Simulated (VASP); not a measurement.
# Pt (P6_3/mmc) in VASP: further runs, part 2 of 3

VASP 6.6.1.

**3. Single point, LDA**

This run uses another cell than the first one, of 17.08 Å³/atom.

Input file INCAR:

```
SYSTEM = Pt
PREC     = Accurate       ! precision mode
ENCUT    = 500            ! plane-wave cutoff, eV
EDIFF    = 1E-6           ! SCF threshold, eV
ISMEAR   = 1              ! smearing method
SIGMA    = 0.05           ! smearing width, eV
LREAL    = .FALSE.        ! projectors in reciprocal space
LASPH    = .TRUE.         ! aspherical terms in the spheres
NELM     = 120            ! most SCF steps
ALGO     = Normal         ! electronic algorithm
ISIF     = 2              ! what is computed and relaxed
LWAVE    = .FALSE.        ! write WAVECAR
LCHARG   = .FALSE.        ! write CHGCAR
GGA      = CA             ! functional
NBANDS   = 17             ! bands
GGA_COMPAT= .FALSE.
```

Input file KPOINTS:

```
Automatic mesh
0
G
  12 12 6
  0 0 0
```

Input file POSCAR:

```
Pt
1.0
    2.8324030842      0.0000000000      0.0000000000
   -1.4162015421      2.4529330162      0.0000000000
    0.0000000000      0.0000000000      4.9166603240
Pt
2
Direct
    0.6666666667      0.3333333333      0.7500000000
    0.3333333333      0.6666666667      0.2500000000
```

Potentials or basis: VASP PAW LDA potentials, release 64 (Pt).

Started as:

```bash
cat potpaw_LDA.64/Pt/POTCAR > POTCAR
mpirun -np 1 vasp_std > vasp.out
```

OUTCAR:

```text
SYSTEM = Pt
   PREC = Accurate
   ENCUT = 500
   EDIFF = 1E-6
   ISMEAR = 1
   LREAL = .FALSE.
   LASPH = .TRUE.
   NELM = 120
   ISIF = 2
   GGA = CA

 ion  position               nearest neighbor table
   1  0.667  0.333  0.750-   2 2.95   2 2.95   2 2.95   2 2.95   2 2.95   2 2.95
   2  0.333  0.667  0.250-   1 2.95   1 2.95   1 2.95   1 2.95   1 2.95   1 2.95

  LATTYP: Found a hexagonal cell.
 ALAT       =     2.8324030842
 C/A-ratio  =     1.7358618028

  Lattice vectors:

 A1 = (   2.8324030842,   0.0000000000,   0.0000000000)
 A2 = (  -1.4162015421,   2.4529330162,   0.0000000000)
 A3 = (   0.0000000000,   0.0000000000,   4.9166603240)

Analysis of symmetry for initial positions (statically):
=====================================================================
 Subroutine PRICEL returns:
 Original cell was already a primitive cell.

 Routine SETGRP: Setting up the symmetry group for a
 hexagonal supercell.

 Subroutine GETGRP returns: Found 24 space group operations
 (whereof 12 operations were pure point group operations)
 out of a pool of 24 trial point group operations.

The static configuration has the point symmetry D_3d.
 The point group associated with its full space group is D_6h.

Analysis of symmetry for dynamics (positions and initial velocities):
=====================================================================
 Subroutine PRICEL returns:
 Original cell was already a primitive cell.

 Routine SETGRP: Setting up the symmetry group for a
 hexagonal supercell.

 Subroutine GETGRP returns: Found 24 space group operations
 (whereof 12 operations were pure point group operations)
 out of a pool of 24 trial point group operations.

The dynamic configuration has the point symmetry D_3d.
 The point group associated with its full space group is D_6h.

 Subroutine INISYM returns: Found 24 space group operations
 (whereof 12 operations are pure point group operations),
 and found     1 'primitive' translations

----------------------------------------------------------------------------------------

                                     Primitive cell

  volume of cell :      34.1595

  direct lattice vectors                    reciprocal lattice vectors
     2.832403084  0.000000000  0.000000000     0.353057093  0.203837609  0.000000000
    -1.416201542  2.452933016  0.000000000     0.000000000  0.407675217  0.000000000
     0.000000000  0.000000000  4.916660324     0.000000000  0.000000000  0.203390093

  length of vectors
     2.832403084  2.832403077  4.916660324     0.407675216  0.407675217  0.203390093

  position of ions in fractional coordinates (direct lattice)
     0.666666667  0.333333333  0.750000000
     0.333333333  0.666666667  0.250000000

  ion indices of the primitive-cell ions
   primitive index   ion index
                 1           1
                 2           2

----------------------------------------------------------------------------------------

 KPOINTS: Automatic mesh

Automatic generation of k-mesh.
 Grid dimensions read from file:
 generate k-points for:   12   12    6

 Generating k-lattice:

  Cartesian coordinates                     Fractional coordinates (reciprocal lattice)
     0.029421424  0.016986467  0.000000000     0.083333333 -0.000000000  0.000000000
     0.000000000  0.033972935  0.000000000     0.000000000  0.083333333  0.000000000
     0.000000000  0.000000000  0.033898349     0.000000000  0.000000000  0.166666667

  Length of vectors
     0.033972935  0.033972935  0.033898349

  Shift w.r.t. Gamma in fractional coordinates (k-lattice)
     0.000000000  0.000000000  0.000000000

 Subroutine IBZKPT returns following result:
 ===========================================

 Found     76 irreducible k-points:

 Following reciprocal coordinates:
            Coordinates               Weight
  0.000000  0.000000  0.000000      1.000000
  0.083333  0.000000  0.000000      6.000000
  0.166667  0.000000  0.000000      6.000000
  0.250000  0.000000  0.000000      6.000000
  0.333333  0.000000  0.000000      6.000000
  0.416667  0.000000  0.000000      6.000000
[... 16 lines left out ...]
  0.250000  0.000000  0.166667     12.000000
  0.333333  0.000000  0.166667     12.000000
 [... further k-points ...]
   k-points           NKPTS =     76   k-points in BZ     NKDIM =     76   number of bands    NBANDS=     17
   number of dos      NEDOS =    301   number of ions     NIONS =      2
   total plane-waves  NPLWV =  20736
   dimension x,y,z NGX =    24 NGY =   24 NGZ =   36
   dimension x,y,z NGXF=    48 NGYF=   48 NGZF=   72
   ions per type =               2
   NGX,Y,Z   is equivalent  to a cutoff of  14.09, 14.09, 12.17 a.u.
   NGXF,Y,Z  is equivalent  to a cutoff of  28.17, 28.17, 24.35 a.u.
 SYSTEM =  Pt
   PREC   = accura    normal or accurate (medium, high low for compatibility)
   ISTART =      0    job   : 0-new  1-cont  2-samecut
   ICHARG =      2    charge: 1-file 2-atom 10-const
   ISPIN  =      1    spin polarized calculation?
   LNONCOLLINEAR =      F non collinear calculations
   LSORBIT =      F    spin-orbit coupling
   LASPH  =      T    aspherical Exc in radial PAW
   ENCUT  =  500.0 eV  36.75 Ry    6.06 a.u.   5.16  5.16  8.96*2*pi/ulx,y,z
   NELM   =    120;   NELMIN=  2; NELMDL= -5     # of ELM steps
   EDIFF  = 0.1E-05   stopping-criterion for ELM
   LREAL  =      F    real-space projection
   EDIFFG = 0.1E-04   stopping-criterion for IOM
   NSW    =      0    number of steps for IOM
   IBRION =     -1    ionic relax: 0-MD 1-quasi-New 2-CG
   NFREE  =      0    steps in history (QN), initial steepest desc. (CG)
   ISIF   =      2    stress and relaxation
   ISYM   =      2    0-nonsym 1-usesym 2-fastsym
   POTIM  = 0.5000    time-step for ionic-motion
   TEBEG  =    0.0;   TEEND  =   0.0 temperature during run
   PSTRESS=    0.0 pullay stress
   NELECT =      20.0000    total number of electrons
   NUPDOWN=      -1.0000    fix difference up-down
   EMIN   =  10.00;   EMAX   =-10.00  energy-range for DOS
   EFERMI =   0.00;   METHOD = LEGACY
   ISMEAR =     1;   SIGMA  =   0.05  broadening in eV -4-tet -1-fermi 0-gaus
   EFERMI_NEDOS =   21; number of points for ismear=-14 and -15
   IALGO  =     38    algorithm
   IMIX   =      4    mixing-type and parameters
     AMIX     =   0.40;   BMIX     =  1.00
     AMIX_MAG =   1.60;   BMIX_MAG =  1.00
  volume/ion in A,a.u.               =      17.08       115.26
  Fermi-wavevector in a.u.,A,eV,Ry     =   1.369560  2.588094 25.520388  1.875696
  Thomas-Fermi vector in A             =   2.495425
   LORBIT       =      0    0 simple, 1 ext, 2 COOP (PROOUT), +10 PAW based schemes
   GGA     = CA    functional components
   LHFCALC =     F    Hartree Fock is set to
   AEXX    =    0.0000 exact exchange contribution
   IVDW    =     0    specifies the selected vdW correction
   LEPSILON=     F    determine dielectric tensor
   LRPA    =     F    only Hartree local field effects (RPA)
 non-spin polarized calculation
 Methfessel and Paxton  Order N= 1 SIGMA  =   0.05
  energy-cutoff  :      500.00
  volume of cell :       34.16
 maximum number of plane-waves:       893
 NGX is ok and might be reduce to    24

 number of electron      19.9999998 magnetization

 Free energy of the ion-electron system (eV)
  ---------------------------------------------------
  ext. energy  EPLUGINS =         0.00000000
  ---------------------------------------------------
  free energy    TOTEN  =       -14.42614800 eV

  energy without entropy =      -14.42584902  energy(sigma->0) =      -14.42604834

 E-fermi :   8.8347     XC(G=0): -12.9704

 val. band max:        8.8304606132   @ k =   0.2500   0.0000   0.0000
 cond. band min:       8.8355307664   @ k =   0.4167   0.0000   0.1667
 fundamental gap:      0.0050701533
 Fermi energy:         8.8347219330

 k-point     1 :       0.0000    0.0000    0.0000
  band No.  band energies     occupation
      1      -0.0589      2.00000
      2       2.4956      2.00000
      3       5.3569      2.00000
      4       5.8246      2.00000
      5       5.8246      2.00000
      6       6.1420      2.00000
[... 9 lines left out ...]
     16      26.0708      0.00000
     17      28.9729      0.00000
[... 441 lines left out ...]
 k-point    24 :       0.3333    0.0000    0.1667
  band No.  band energies     occupation
      1       2.6932      2.00000
      2       3.5640      2.00000
      3       4.4568      2.00000
      4       5.0728      2.00000
      5       5.9812      2.00000
      6       6.4777      2.00000
[... 9 lines left out ...]
     16      22.7390      0.00000
     17      24.2546      0.00000

 [... further k-points ...]

------------------------ aborting loop because EDIFF is reached ----------------------------------------

  FORCE on cell =-STRESS in cart. coord.  units (eV):
  Direction    XX          YY          ZZ          XY          YZ          ZX
  --------------------------------------------------------------------------------------
  -------------------------------------------------------------------------------------
  Total       -6.2299919     -6.2299919     -5.7258412      0.0000000     -0.0000000      0.0000000
  in kB     -292.2046423   -292.2046403   -268.5585149      0.0000000     -0.0000000      0.0000000
  external PRESSURE =    -284.3225992 kB  Pullay stress =       0.0000000 kB

 VOLUME and BASIS-vectors are now :
 -----------------------------------------------------------------------------
  energy-cutoff  :      500.00
  volume of cell :       34.16
      direct lattice vectors                 reciprocal lattice vectors
     2.832403084  0.000000000  0.000000000     0.353057093  0.203837609  0.000000000
    -1.416201542  2.452933016  0.000000000     0.000000000  0.407675217  0.000000000
     0.000000000  0.000000000  4.916660324     0.000000000  0.000000000  0.203390093

 POSITION                                       TOTAL-FORCE (eV/Angst)
 -----------------------------------------------------------------------------------
      1.41620      0.81764      3.68750        -0.000000      0.000000      0.000000
     -0.00000      1.63529      1.22917         0.000000     -0.000000      0.000000
 -----------------------------------------------------------------------------------
    total drift:                               -0.000000      0.000000     -0.000000

  FREE ENERGIE OF THE ION-ELECTRON SYSTEM (eV)
  ---------------------------------------------------
  free  energy   TOTEN  =       -14.4261480017 eV

  energy  without entropy=      -14.4258490179  energy(sigma->0) =      -14.42604834
```

Run time: 14 s. Hardware: 1 thread of Intel Xeon 8481C, shared host; peak memory 0.16 GiB.

Results:

```
Free energy            : -14.4261 eV
Pressure               : -28.4 GPa
Band gap on the k mesh : zero (bands 10 and 11 overlap by 1.11 eV)
```

Levels at points of the mesh, in eV from the Fermi level:
| k point | band 7 | band 8 | band 9 | band 10 | band 11 | band 12 | band 13 | band 14 |
| --- | --- | --- | --- | --- | --- | --- | --- | --- |
| (0.00, 0.00, 0.00) | -2.69 | -1.56 | -1.56 | -0.37 | -0.17 | -0.17 | 4.19 | 15.23 |
| (0.50, 0.00, 0.00) | -2.22 | 0.02 | 0.25 | 0.43 | 2.14 | 3.48 | 6.88 | 8.47 |
| (0.00, 0.00, 0.50) | -3.00 | -3.00 | -0.68 | -0.68 | -0.68 | -0.68 | 11.36 | 11.36 |
| (0.50, 0.00, 0.50) | -0.68 | -0.68 | 0.36 | 0.36 | 1.76 | 1.76 | 5.89 | 5.89 |

Caveat: the cell stands under tension; spin-orbit coupling is left out, which moves the levels of the heavy elements.

(Part 2 of 3 ends here.)

The gap in the log of VASP goes by the Fermi energy; the results here count the filled bands.